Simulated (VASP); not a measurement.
# FeS2 (Pnnm) in VASP: single point with PBE

Aim: the single point of FeS2 with PBE.

Everything below comes from runs of VASP 6.6.1. Logs are shortened: lines on timing, memory, paths and dates and some standing lists are left out, and cuts for length are marked.

### Step 1. The cell of the first run

Symmetry: Pnnm, No. 58, orthorhombic system. The conventional cell has a = 4.439 Å, b = 5.410 Å, c = 3.389 Å, α = 90.00°, β = 90.00°, γ = 90.00°. Fe (site symmetry 2/m) has 6 S at 2.23 to 2.24 Å within 2.9 Å. S (site symmetry m) has 6 Fe at 2.23 to 3.63 Å and 12 S at 2.28 to 3.39 Å within 3.7 Å.

### Step 2. Single point, PBE

POSCAR reads:

```
FeS2
1.0
    4.4389104557      0.0000000000      0.0000000000
    0.0000000000      5.4098055692      0.0000000000
    0.0000000000      0.0000000000      3.3893387632
Fe S
2 4
Direct
    0.0000000000      0.0000000000      0.0000000000
    0.5000000000      0.5000000000      0.5000000000
    0.2062737973      0.3751853355      0.0000000000
    0.2937262027      0.8751853355      0.5000000000
    0.7937262027      0.6248146645      0.0000000000
    0.7062737973      0.1248146645      0.5000000000
```

INCAR.step1 reads:

```
PREC = Accurate
ENCUT = 520
EDIFF = 1E-6
ISMEAR = 0
SIGMA = 0.05
LREAL = False
LASPH = True
NELM = 120
ALGO = Normal
ISIF = 2
LWAVE = False
LCHARG = True
LMAXMIX = 4
GGA = PE
NBANDS = 29
GGA_COMPAT = False
NEDOS = 2001
LORBIT = 11
```

KPOINTS.step1 reads:

```
regular mesh
0
Gamma
  6 6 8
```

INCAR.step2 reads:

```
PREC = Accurate
ENCUT = 520
EDIFF = 1E-6
ISMEAR = -5
SIGMA = 0.05
LREAL = False
LASPH = True
NELM = 120
ALGO = Normal
ISIF = 2
LWAVE = False
LCHARG = False
LMAXMIX = 4
GGA = PE
LORBIT = 10
NEDOS = 1001
ICHARG = 11
GGA_COMPAT = False
```

KPOINTS.step2 reads:

```
regular mesh
0
Gamma
  9 9 12
```

Potentials or basis: VASP PAW PBE potentials, release 64 (Fe, S).

Launch:

```sh
$ cat potpaw_PBE.64/Fe/POTCAR potpaw_PBE.64/S/POTCAR > POTCAR
$ cp INCAR.step1 INCAR
$ cp KPOINTS.step1 KPOINTS
$ mpirun -np 1 vasp_std > vasp.out
$ cp INCAR.step2 INCAR
$ cp KPOINTS.step2 KPOINTS
$ mpirun -np 1 vasp_std > vasp.out
```

OUTCAR:

```text
PREC = Accurate
   ENCUT = 520
   EDIFF = 1E-6
   ISMEAR = -5
   LREAL = False
   LASPH = True
   NELM = 120
   ISIF = 2
   GGA = PE
   LORBIT = 10
   ICHARG = 11

 ion  position               nearest neighbor table
   1  0.000  0.000  0.000-   3 2.23   5 2.23   4 2.24   6 2.24   4 2.24   6 2.24
   2  0.500  0.500  0.500-   4 2.23   6 2.23   5 2.24   3 2.24   3 2.24   5 2.24
   3  0.206  0.375  0.000-   1 2.23   2 2.24   2 2.24   5 2.28
   4  0.294  0.875  0.500-   2 2.23   1 2.24   1 2.24   6 2.28
   5  0.794  0.625  0.000-   1 2.23   2 2.24   2 2.24   3 2.28
   6  0.706  0.125  0.500-   2 2.23   1 2.24   1 2.24   4 2.28

  LATTYP: Found a simple orthorhombic cell.
 ALAT       =     3.3893387632
 B/A-ratio  =     1.3096685713
 C/A-ratio  =     1.5961241844

  Lattice vectors:

 A1 = (   0.0000000000,   0.0000000000,   3.3893387632)
 A2 = (   4.4389104557,   0.0000000000,   0.0000000000)
 A3 = (   0.0000000000,   5.4098055692,   0.0000000000)

Analysis of symmetry for initial positions (statically):
=====================================================================
 Subroutine PRICEL returns:
 Original cell was already a primitive cell.

 Routine SETGRP: Setting up the symmetry group for a
 simple orthorhombic supercell.

 Subroutine GETGRP returns: Found  8 space group operations
 (whereof  4 operations were pure point group operations)
 out of a pool of  8 trial point group operations.

The static configuration has the point symmetry C_2h.
 The point group associated with its full space group is D_2h.

Analysis of symmetry for dynamics (positions and initial velocities):
=====================================================================
 Subroutine PRICEL returns:
 Original cell was already a primitive cell.

 Routine SETGRP: Setting up the symmetry group for a
 simple orthorhombic supercell.

 Subroutine GETGRP returns: Found  8 space group operations
 (whereof  4 operations were pure point group operations)
 out of a pool of  8 trial point group operations.

The dynamic configuration has the point symmetry C_2h.
 The point group associated with its full space group is D_2h.

 Subroutine INISYM returns: Found  8 space group operations
 (whereof  4 operations are pure point group operations),
 and found     1 'primitive' translations

----------------------------------------------------------------------------------------

[... 115 lines left out ...]
   EMIN   =  10.00;   EMAX   =-10.00  energy-range for DOS
   EFERMI =   0.00;   METHOD = LEGACY
   ISMEAR =    -5;   SIGMA  =   0.05  broadening in eV -4-tet -1-fermi 0-gaus
   EFERMI_NEDOS =   21; number of points for ismear=-14 and -15
   IALGO  =     38    algorithm
   IMIX   =      4    mixing-type and parameters
     AMIX     =   0.40;   BMIX     =  1.00
     AMIX_MAG =   1.60;   BMIX_MAG =  1.00
  volume/ion in A,a.u.               =      13.57        91.54
  Fermi-wavevector in a.u.,A,eV,Ry     =   1.291925  2.441383 22.709063  1.669069
  Thomas-Fermi vector in A             =   2.423664
   LORBIT       =     10    0 simple, 1 ext, 2 COOP (PROOUT), +10 PAW based schemes
   GGA     = PE    functional components
   LHFCALC =     F    Hartree Fock is set to
   AEXX    =    0.0000 exact exchange contribution
   IVDW    =     0    specifies the selected vdW correction
   LEPSILON=     F    determine dielectric tensor
   LRPA    =     F    only Hartree local field effects (RPA)
 non-spin polarized calculation
 Fermi weights with tetrahedron method with Bloechl corrections
  energy-cutoff  :      520.00
  volume of cell :       81.39
 maximum number of plane-waves:      2214
 NGX is ok and might be reduce to    36

 number of electron      39.9999996 magnetization

 Free energy of the ion-electron system (eV)
  ---------------------------------------------------
  ext. energy  EPLUGINS =         0.00000000
  ---------------------------------------------------
  free energy    TOTEN  =       -36.10494594 eV

  energy without entropy =      -36.10494594  energy(sigma->0) =      -36.10494594

 E-fermi :   7.7365     XC(G=0): -11.7171

 val. band max:        7.7171929802   @ k =   0.4444   0.0000   0.0000
 cond. band min:       8.5923183289   @ k =   0.0000   0.4444   0.5000
 fundamental gap:      0.8751253486
 Fermi energy:         7.7364935255

 k-point     1 :       0.0000    0.0000    0.0000
  band No.  band energies     occupation
      1      -8.9463      2.00000
      2      -6.5446      2.00000
      3      -4.7943      2.00000
      4      -4.0629      2.00000
      5       0.1304      2.00000
      6       1.6428      2.00000
[... 637 lines left out ...]
     23       9.9001      0.00000
     24      10.0256      0.00000

 [... further k-points ...]

------------------------ aborting loop because EDIFF is reached ----------------------------------------

  FORCE on cell =-STRESS in cart. coord.  units (eV):
  Direction    XX          YY          ZZ          XY          YZ          ZX
  --------------------------------------------------------------------------------------
  -------------------------------------------------------------------------------------
  Total       -0.0007790      0.0624392      0.1393771     -0.0000000      0.0000000      0.0000000
  in kB       -0.0153356      1.2291219      2.7436527     -0.0000000      0.0000000      0.0000000
  external PRESSURE =       1.3191463 kB  Pullay stress =       0.0000000 kB

 VOLUME and BASIS-vectors are now :
 -----------------------------------------------------------------------------
  energy-cutoff  :      520.00
  volume of cell :       81.39
      direct lattice vectors                 reciprocal lattice vectors
     4.438910456  0.000000000  0.000000000     0.225280507  0.000000000  0.000000000
     0.000000000  5.409805569  0.000000000     0.000000000  0.184849527  0.000000000
     0.000000000  0.000000000  3.389338763     0.000000000  0.000000000  0.295042800

 POSITION                                       TOTAL-FORCE (eV/Angst)
 -----------------------------------------------------------------------------------
      0.00000      0.00000      0.00000         0.000000      0.000000      0.000000
      2.21946      2.70490      1.69467         0.000000      0.000000      0.000000
      0.91563      2.02968      0.00000        -0.055517      0.032090      0.000000
      1.30382      4.73458      1.69467         0.055517      0.032090      0.000000
      3.52328      3.38013      0.00000         0.055517     -0.032090      0.000000
      3.13509      0.67522      1.69467        -0.055517     -0.032090      0.000000
 -----------------------------------------------------------------------------------
    total drift:                               -0.000000      0.000000      0.000000

  FREE ENERGIE OF THE ION-ELECTRON SYSTEM (eV)
  ---------------------------------------------------
  free  energy   TOTEN  =       -36.1049459384 eV

  energy  without entropy=      -36.1049459384  energy(sigma->0) =      -36.10494594

 total charge

# of ion       s       p       d       tot
------------------------------------------
    1        0.441   0.661   6.508   7.609
    2        0.441   0.661   6.508   7.609
    3        1.347   2.295   0.000   3.642
    4        1.347   2.295   0.000   3.642
    5        1.347   2.295   0.000   3.642
    6        1.347   2.295   0.000   3.642
--------------------------------------------------
tot          6.270  10.500  13.016  29.786
```

OUTCAR.step1:

```text
PREC = Accurate
   ENCUT = 520
   EDIFF = 1E-6
   ISMEAR = 0
   LREAL = False
   LASPH = True
   NELM = 120
   ISIF = 2
   GGA = PE
[... 1012 lines left out ...]

  FREE ENERGIE OF THE ION-ELECTRON SYSTEM (eV)
  ---------------------------------------------------
  free  energy   TOTEN  =       -36.1050143675 eV

  energy  without entropy=      -36.1050143675  energy(sigma->0) =      -36.10501437

 total charge

# of ion       s       p       d       tot
------------------------------------------
    1        0.441   0.661   6.508   7.609
    2        0.441   0.661   6.508   7.609
    3        1.347   2.295   0.000   3.642
    4        1.347   2.295   0.000   3.642
    5        1.347   2.295   0.000   3.642
    6        1.347   2.295   0.000   3.642
--------------------------------------------------
tot          6.270  10.500  13.016  29.786
```

Wall time 9.3 min (1 thread of Oxide Virtual Turin-like, shared host); peak memory 0.36 GiB.

Results:

```
Valence electrons inside the program's atomic spheres : Fe 7.61; S 3.64
```

Spin polarisation is off, so any magnetic state and its effect on volume and gap are missing.
